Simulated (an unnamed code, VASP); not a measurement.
## Two plane-wave programs on C

The input INCAR:

```
SYSTEM = C
ALGO     = Normal         ! electronic algorithm
EDIFF    = 1E-6           ! SCF threshold, eV
ENCUT    = 520            ! plane-wave cutoff, eV
ISIF     = 2              ! what is computed and relaxed
ISMEAR   = 0              ! smearing method
LASPH    = .True.         ! aspherical terms in the spheres
LCHARG   = .False.        ! write CHGCAR
LREAL    = .False.        ! projectors in reciprocal space
LWAVE    = .False.        ! write WAVECAR
NBANDS   = 11             ! bands
NELM     = 60             ! most SCF steps
PREC     = Accurate       ! precision mode
SIGMA    = 0.05           ! smearing width, eV
```

Contents of KPOINTS:

```
k-points
0
Gamma
  12 12 12
  0 0 0
```

POSCAR

```
C
1.0
    1.2280263465      0.7090013417      3.3470108394
   -1.2280263465      0.7090013417      3.3470108394
    0.0000000000     -1.4180026834      3.3470108394
C
2
Direct
    0.2022413532      0.1158702281      0.0842562022
    0.8360000000      0.8360000000      0.8360000000
```

Input for the unnamed code:

```yaml
crystal:
  lattice:
    - [1.2280263465, 0.7090013417, 3.3470108394]
    - [-1.2280263465, 0.7090013417, 3.3470108394]
    - [0.0, -1.4180026834, 3.3470108394]
  atoms:
    - { symbol: C, position: [0.2022413532, 0.1158702281, 0.0842562022] }
    - { symbol: C, position: [0.836, 0.836, 0.836] }
basis:
  ecutwfc: 420
kpoints:
  mp_grid: { grid: [12, 12, 12] }
hamiltonian:
  xc: lda
scf:
  occupations: { method: gaussian, width: 0.05 }
output:
  forces: true
  stress: true
  eigenvalues: true
```

Alike in both runs: task single point; functional LDA; k mesh 12 × 12 × 12; occupations gaussian, width 0.05 eV; no spin polarisation.

```csv
,VASP,unnamed code
version,VASP 6.6.1,unnamed code
potentials or method,"VASP PAW LDA potentials, release 64 (C)","scalar-relativistic, plane waves, PAW"
plane-wave cutoff (eV),520,420
valence electrons in the cell,8,8
```

VASP gave:

* gap on the k mesh at the Fermi level (eV): none
* pressure (GPa): -1.9
* traceless stress, the component that is largest in VASP (GPa): -19.62
* rms of the force components (eV/Å): 4.966

Which values does the unnamed code return?

gap on the k mesh at the Fermi level (eV): none; pressure (GPa): -2.5; traceless stress, the component that is largest in VASP (GPa): -18.94; rms of the force components (eV/Å): 4.977.

LDA's correlation is that of Perdew and Zunger in VASP and of Perdew and Wang (1992) in the unnamed code. Atom by atom the forces differ by 0.020 eV/Å (rms over components). A gap of «none» marks a metal or a gap that the smearing closes.

How long it took:

- unnamed code: 27 s of wall time on 1 thread of an Intel Xeon at 2.5 GHz (Skylake/Cascade Lake), started by `dft run input.yaml --threads 1 --pin off --max-ram 2560MiB --backend cpu --events-out ev --progress --plain --runs-dir out`.

Each run was timed once on a shared host, so it is rough. A time includes anything else that the run computed. The unnamed code was a development build. These times show the scale of the cost.
